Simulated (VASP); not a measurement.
# NaI (Fm-3m) in VASP: notebook

The runs below take NaI through single point, with PBE.

All numbers are computed with VASP 6.6.1; they aren't measurements. Logs are shortened: lines on timing, memory, paths and dates and some standing lists are left out, and cuts for length are marked.

## Step 1: The cell of the first run

It takes space group Fm-3m (No. 225, cubic). Conventional cell: a = 6.505 Å, b = 6.505 Å, c = 6.505 Å, α = 90.00°, β = 90.00°, γ = 90.00°. Na (site symmetry m-3m) has 6 I at 3.25 Å within 4.3 Å. Within 4.3 Å of I (site symmetry m-3m) lie 6 Na at 3.25 Å.

## Step 2: Single point, PBE

Contents of INCAR:

```
SYSTEM = NaI
PREC = Accurate
ENCUT = 500
EDIFF = 1E-6
ISMEAR = 0
SIGMA = 0.1
LREAL = .FALSE.
LASPH = .TRUE.
NELM = 120
ALGO = Normal
ISIF = 2
LWAVE = .FALSE.
LCHARG = .FALSE.
GGA = PE
NBANDS = 14
GGA_COMPAT = .FALSE.
```

Contents of KPOINTS:

```
Automatic mesh
0
G
  6 6 6
  0 0 0
```

Contents of POSCAR:

```
NaI
1.0
    0.0000000000      3.2523447078      3.2523447078
    3.2523447078      0.0000000000      3.2523447078
    3.2523447078      3.2523447078      0.0000000000
Na I
1 1
Direct
    0.0000000000      0.0000000000      0.0000000000
    0.5000000000      0.5000000000      0.5000000000
```

Potentials or basis: VASP PAW PBE potentials, release 64 (Na_pv, I).

Run with:

```console
cat potpaw_PBE.64/Na_pv/POTCAR potpaw_PBE.64/I/POTCAR > POTCAR
mpirun -np 1 vasp_std > vasp.out
```

OUTCAR:

```text
SYSTEM = NaI
   PREC = Accurate
   ENCUT = 500
   EDIFF = 1E-6
   ISMEAR = 0
   LREAL = .FALSE.
   LASPH = .TRUE.
   NELM = 120
   ISIF = 2
   GGA = PE

 ion  position               nearest neighbor table
   1  0.000  0.000  0.000-
   2  0.500  0.500  0.500-

  LATTYP: Found a face centered cubic cell.
 ALAT       =     6.5046894156

  Lattice vectors:

 A1 = (   0.0000000000,   3.2523447078,   3.2523447078)
 A2 = (   3.2523447078,   0.0000000000,   3.2523447078)
 A3 = (   3.2523447078,   3.2523447078,   0.0000000000)

Analysis of symmetry for initial positions (statically):
=====================================================================
 Subroutine PRICEL returns:
 Original cell was already a primitive cell.

 Routine SETGRP: Setting up the symmetry group for a
 face centered cubic supercell.

 Subroutine GETGRP returns: Found 48 space group operations
 (whereof 48 operations were pure point group operations)
 out of a pool of 48 trial point group operations.

The static configuration has the point symmetry O_h .

Analysis of symmetry for dynamics (positions and initial velocities):
=====================================================================
 Subroutine PRICEL returns:
 Original cell was already a primitive cell.

 Routine SETGRP: Setting up the symmetry group for a
 face centered cubic supercell.

 Subroutine GETGRP returns: Found 48 space group operations
 (whereof 48 operations were pure point group operations)
 out of a pool of 48 trial point group operations.

The dynamic configuration has the point symmetry O_h .

 Subroutine INISYM returns: Found 48 space group operations
 (whereof 48 operations are pure point group operations),
 and found     1 'primitive' translations

----------------------------------------------------------------------------------------

                                     Primitive cell

  volume of cell :      68.8050

  direct lattice vectors                    reciprocal lattice vectors
     0.000000000  3.252344708  3.252344708    -0.153735242  0.153735242  0.153735242
     3.252344708  0.000000000  3.252344708     0.153735242 -0.153735242  0.153735242
     3.252344708  3.252344708  0.000000000     0.153735242  0.153735242 -0.153735242

  length of vectors
     4.599509995  4.599509995  4.599509995     0.266277250  0.266277250  0.266277250

  position of ions in fractional coordinates (direct lattice)
     0.000000000  0.000000000  0.000000000
     0.500000000  0.500000000  0.500000000

  ion indices of the primitive-cell ions
   primitive index   ion index
                 1           1
                 2           2

----------------------------------------------------------------------------------------

 KPOINTS: Automatic mesh

Automatic generation of k-mesh.
 Grid dimensions read from file:
 generate k-points for:    6    6    6

 Generating k-lattice:

  Cartesian coordinates                     Fractional coordinates (reciprocal lattice)
    -0.025622540  0.025622540  0.025622540     0.166666667  0.000000000  0.000000000
     0.025622540 -0.025622540  0.025622540     0.000000000  0.166666667  0.000000000
     0.025622540  0.025622540 -0.025622540     0.000000000  0.000000000  0.166666667

  Length of vectors
     0.044379542  0.044379542  0.044379542

  Shift w.r.t. Gamma in fractional coordinates (k-lattice)
     0.000000000  0.000000000  0.000000000

 Subroutine IBZKPT returns following result:
 ===========================================

 Found     16 irreducible k-points:

 Following reciprocal coordinates:
            Coordinates               Weight
  0.000000  0.000000  0.000000      1.000000
  0.166667  0.000000  0.000000      8.000000
  0.333333  0.000000  0.000000      8.000000
  0.500000  0.000000  0.000000      4.000000
  0.166667  0.166667  0.000000      6.000000
  0.333333  0.166667  0.000000     24.000000
[... 8 lines left out ...]
 -0.333333  0.333333  0.166667     24.000000
 -0.333333  0.500000  0.166667     12.000000
   k-points           NKPTS =     16   k-points in BZ     NKDIM =     16   number of bands    NBANDS=     14
   number of dos      NEDOS =    301   number of ions     NIONS =      2
   total plane-waves  NPLWV =  46656
   dimension x,y,z NGX =    36 NGY =   36 NGZ =   36
   dimension x,y,z NGXF=    72 NGYF=   72 NGZF=   72
   ions per type =               1   1
   NGX,Y,Z   is equivalent  to a cutoff of  13.01, 13.01, 13.01 a.u.
   NGXF,Y,Z  is equivalent  to a cutoff of  26.02, 26.02, 26.02 a.u.
 SYSTEM =  NaI
   PREC   = accura    normal or accurate (medium, high low for compatibility)
   ISTART =      0    job   : 0-new  1-cont  2-samecut
   ICHARG =      2    charge: 1-file 2-atom 10-const
   ISPIN  =      1    spin polarized calculation?
   LNONCOLLINEAR =      F non collinear calculations
   LSORBIT =      F    spin-orbit coupling
   LASPH  =      T    aspherical Exc in radial PAW
   ENCUT  =  500.0 eV  36.75 Ry    6.06 a.u.   8.39  8.39  8.39*2*pi/ulx,y,z
   NELM   =    120;   NELMIN=  2; NELMDL= -5     # of ELM steps
   EDIFF  = 0.1E-05   stopping-criterion for ELM
   LREAL  =      F    real-space projection
   EDIFFG = 0.1E-04   stopping-criterion for IOM
   NSW    =      0    number of steps for IOM
   IBRION =     -1    ionic relax: 0-MD 1-quasi-New 2-CG
   NFREE  =      0    steps in history (QN), initial steepest desc. (CG)
   ISIF   =      2    stress and relaxation
   ISYM   =      2    0-nonsym 1-usesym 2-fastsym
   POTIM  = 0.5000    time-step for ionic-motion
   TEBEG  =    0.0;   TEEND  =   0.0 temperature during run
   PSTRESS=    0.0 pullay stress
   NELECT =      14.0000    total number of electrons
   NUPDOWN=      -1.0000    fix difference up-down
   EMIN   =  10.00;   EMAX   =-10.00  energy-range for DOS
   EFERMI =   0.00;   METHOD = LEGACY
   ISMEAR =     0;   SIGMA  =   0.10  broadening in eV -4-tet -1-fermi 0-gaus
   EFERMI_NEDOS =   21; number of points for ismear=-14 and -15
   IALGO  =     38    algorithm
   IMIX   =      4    mixing-type and parameters
     AMIX     =   0.40;   BMIX     =  1.00
     AMIX_MAG =   1.60;   BMIX_MAG =  1.00
  volume/ion in A,a.u.               =      34.40       232.16
  Fermi-wavevector in a.u.,A,eV,Ry     =   0.962892  1.819602 12.614793  0.927161
  Thomas-Fermi vector in A             =   2.092390
   LORBIT       =      0    0 simple, 1 ext, 2 COOP (PROOUT), +10 PAW based schemes
   GGA     = PE    functional components
   LHFCALC =     F    Hartree Fock is set to
   AEXX    =    0.0000 exact exchange contribution
   IVDW    =     0    specifies the selected vdW correction
   LEPSILON=     F    determine dielectric tensor
   LRPA    =     F    only Hartree local field effects (RPA)
 non-spin polarized calculation
 Gauss-broadening in eV      SIGMA  =   0.10
  energy-cutoff  :      500.00
  volume of cell :       68.80
 maximum number of plane-waves:      1807
 NGX is ok and might be reduce to    36
   NGX = 17   NGY = 17   NGZ = 17

 number of electron      13.9999992 magnetization

 Free energy of the ion-electron system (eV)
  ---------------------------------------------------
  ext. energy  EPLUGINS =         0.00000000
  ---------------------------------------------------
  free energy    TOTEN  =        -5.38685897 eV

  energy without entropy =       -5.38685897  energy(sigma->0) =       -5.38685897

 E-fermi :   1.2327     XC(G=0):  -7.6454

 val. band max:        0.7053590264   @ k =   0.0000   0.0000   0.0000
 cond. band min:       4.3071236099   @ k =   0.0000   0.0000   0.0000
 fundamental gap:      3.6017645834
 Fermi energy:         1.2327034963

 k-point     1 :       0.0000    0.0000    0.0000
  band No.  band energies     occupation
      1     -21.7520      2.00000
      2     -21.7520      2.00000
      3     -21.7519      2.00000
      4     -10.2749      2.00000
      5       0.7054      2.00000
      6       0.7054      2.00000
      7       0.7054      2.00000
      8       4.3071      0.00000
      9       8.6342      0.00000
     10       8.6342      0.00000
     11       8.6342      0.00000
     12      10.4283      0.00000
     13      10.4283      0.00000
     14      11.1299      0.00000

 k-point     2 :       0.1667    0.0000    0.0000
  band No.  band energies     occupation
      1     -21.7531      2.00000
      2     -21.7520      2.00000
      3     -21.7520      2.00000
      4     -10.2040      2.00000
      5      -0.0101      2.00000
      6       0.6327      2.00000
      7       0.6327      2.00000
      8       5.1101      0.00000
      9       8.1463      0.00000
     10       8.8164      0.00000
     11       8.8164      0.00000
     12       9.9201      0.00000
     13       9.9201      0.00000
     14      11.4613      0.00000

 k-point     3 :       0.3333    0.0000    0.0000
  band No.  band energies     occupation
      1     -21.7556      2.00000
      2     -21.7522      2.00000
      3     -21.7522      2.00000
      4     -10.0543      2.00000
      5      -1.0147      2.00000
      6       0.4968      2.00000
      7       0.4968      2.00000
      8       5.7889      0.00000
      9       8.3916      0.00000
     10       8.3916      0.00000
     11       8.6284      0.00000
     12      10.8057      0.00000
     13      10.9537      0.00000
     14      10.9537      0.00000
[... 188 lines left out ...]
 k-point    15 :      -0.3333    0.3333    0.1667
  band No.  band energies     occupation
      1     -21.7554      2.00000
      2     -21.7540      2.00000
      3     -21.7530      2.00000
      4      -9.9139      2.00000
      5      -0.9682      2.00000
      6      -0.4331      2.00000
      7       0.0783      2.00000
      8       6.6940      0.00000
      9       7.3296      0.00000
     10       8.5427      0.00000
     11       9.1708      0.00000
     12      11.0898      0.00000
     13      12.3828      0.00000
     14      13.5579      0.00000

 k-point    16 :      -0.3333    0.5000    0.1667
  band No.  band energies     occupation
      1     -21.7551      2.00000
      2     -21.7540      2.00000
      3     -21.7536      2.00000
      4      -9.8950      2.00000
      5      -0.9197      2.00000
      6      -0.3685      2.00000
      7      -0.1579      2.00000
      8       6.0343      0.00000
      9       7.2092      0.00000
     10       9.2222      0.00000
     11       9.2814      0.00000
     12      12.2276      0.00000
     13      13.0836      0.00000
     14      13.2477      0.00000

------------------------ aborting loop because EDIFF is reached ----------------------------------------

  FORCE on cell =-STRESS in cart. coord.  units (eV):
  Direction    XX          YY          ZZ          XY          YZ          ZX
  --------------------------------------------------------------------------------------
  -------------------------------------------------------------------------------------
  Total        0.0760675      0.0760675      0.0760675      0.0000000      0.0000000      0.0000000
  in kB        1.7712920      1.7712920      1.7712920      0.0000000      0.0000000      0.0000000
  external PRESSURE =       1.7712920 kB  Pullay stress =       0.0000000 kB

 VOLUME and BASIS-vectors are now :
 -----------------------------------------------------------------------------
  energy-cutoff  :      500.00
  volume of cell :       68.80
      direct lattice vectors                 reciprocal lattice vectors
     0.000000000  3.252344708  3.252344708    -0.153735242  0.153735242  0.153735242
     3.252344708  0.000000000  3.252344708     0.153735242 -0.153735242  0.153735242
     3.252344708  3.252344708  0.000000000     0.153735242  0.153735242 -0.153735242

 POSITION                                       TOTAL-FORCE (eV/Angst)
 -----------------------------------------------------------------------------------
      0.00000      0.00000      0.00000         0.000000      0.000000      0.000000
      3.25234      3.25234      3.25234         0.000000     -0.000000     -0.000000
 -----------------------------------------------------------------------------------
    total drift:                                0.000000      0.000000      0.000000

  FREE ENERGIE OF THE ION-ELECTRON SYSTEM (eV)
  ---------------------------------------------------
  free  energy   TOTEN  =        -5.3868589653 eV

  energy  without entropy=       -5.3868589653  energy(sigma->0) =       -5.38685897
```

Run time: 15 s. Hardware: 1 thread of Intel Xeon Platinum 8488C (Sapphire Rapids), shared host; peak memory 0.2 GiB.

What came out:

| Item | Value |
| --- | --- |
| Free energy | -5.3869 eV |
| Pressure | 0.2 GPa |
| Band gap on the k mesh | 3.60 eV |

Levels at points of the mesh, in eV from the valence-band top:
```tsv
k point	band 3	band 4	band 5	band 6	band 7	band 8	band 9	band 10	band 11	band 12
(0.00, 0.00, 0.00)	-22.46	-10.98	0.00	0.00	0.00	3.60	7.93	7.93	7.93	9.72
(0.50, 0.00, 0.00)	-22.46	-10.68	-2.13	-0.27	-0.27	5.09	7.43	7.43	8.62	10.27
(0.50, 0.50, 0.00)	-22.46	-10.61	-1.85	-0.72	-0.72	4.48	5.58	9.78	11.21	11.21
```

Caveat: spin-orbit coupling is left out, which moves the levels of the heavy elements.

[end of part 1 of 2]
